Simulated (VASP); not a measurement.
Set up this calculation in VASP 6.6.1, as the native input.

```
Task                   : single point
Functional             : r2SCAN
Potentials or basis    : VASP PAW PBE potentials, release 64 (Si, Te)
Cutoff                 : 440 eV
k mesh                 : 6 × 6 × 1
Occupations            : fermi-dirac, width 0.02 eV
Spin                   : no spin polarisation
Dipole correction      : yes
Further INCAR settings : ALGO = Normal; EDIFF = 1e-06; NBANDS = 15
```

The system is SiTe2, a slab with vacuum.

```
CELL_PARAMETERS angstrom
3.80163 0.00000 0.00000
-1.90081 3.29231 0.00000
0.00000 0.00000 29.90475
ATOMIC_POSITIONS crystal
Si 0.00000 0.00000 0.30096
Te 0.33333 0.66667 0.35445
Te 0.66667 0.33333 0.24746
```

These files were run (other wordings do the same):

POSCAR

```
SiTe2
1.0
    3.8016295439      0.0000000000      0.0000000000
   -1.9008147719      3.2923077608      0.0000000000
    0.0000000000      0.0000000000     29.9047523224
Si Te
1 2
Direct
    0.0000000000      0.0000000000      0.3009555104
    0.3333333333      0.6666666667      0.3544500925
    0.6666666667      0.3333333333      0.2474609284
```

INCAR.step1

```
  ALGO = Normal
  DIPOL = 0.5 0.5 0.301
  EDIFF = 1E-5
  ENCUT = 440
  GGA = PE
  GGA_COMPAT = F
  IDIPOL = 3
  ISMEAR = -1
  LASPH = T
  LCHARG = F
  LDIPOL = T
  LREAL = F
  LWAVE = T
  NBANDS = 15
  NELM = 120
  NELMDL = -8
  PREC = Accurate
  SIGMA = 0.02
```

INCAR.step2

```
  ALGO = Normal
  DIPOL = 0.5 0.5 0.301
  EDIFF = 1E-6
  ENCUT = 440
  GGA_COMPAT = F
  IDIPOL = 3
  ISIF = 2
  ISMEAR = -1
  ISTART = 1
  LASPH = T
  LCHARG = F
  LDIPOL = T
  LMIXTAU = T
  LREAL = F
  LWAVE = F
  METAGGA = R2SCAN
  NBANDS = 15
  NELM = 120
  PREC = Accurate
  SIGMA = 0.02
```

KPOINTS

```
k-points
0
Gamma
  6 6 1
```

Potentials or basis: VASP PAW PBE potentials, release 64 (Si, Te).

The run is started by

```console
$ cat potpaw_PBE.64/Si/POTCAR potpaw_PBE.64/Te/POTCAR > POTCAR
$ cp INCAR.step1 INCAR
$ mpirun -np 1 vasp_std > vasp.out
$ cp INCAR.step2 INCAR
$ mpirun -np 1 vasp_std > vasp.out
```

Results of the run:

* Largest force: 0.033 eV/Å
* Band gap on the k mesh: zero (bands 8 and 9 overlap by 0.46 eV)

Caveat: the PAW data sets were made with another functional, which shifts forces and pressure a little; spin-orbit coupling is left out, which moves the levels of the heavy elements.

Run time: 7.2 min on 1 thread of Intel Xeon 8481C (shared host), peak memory 0.44 GiB.
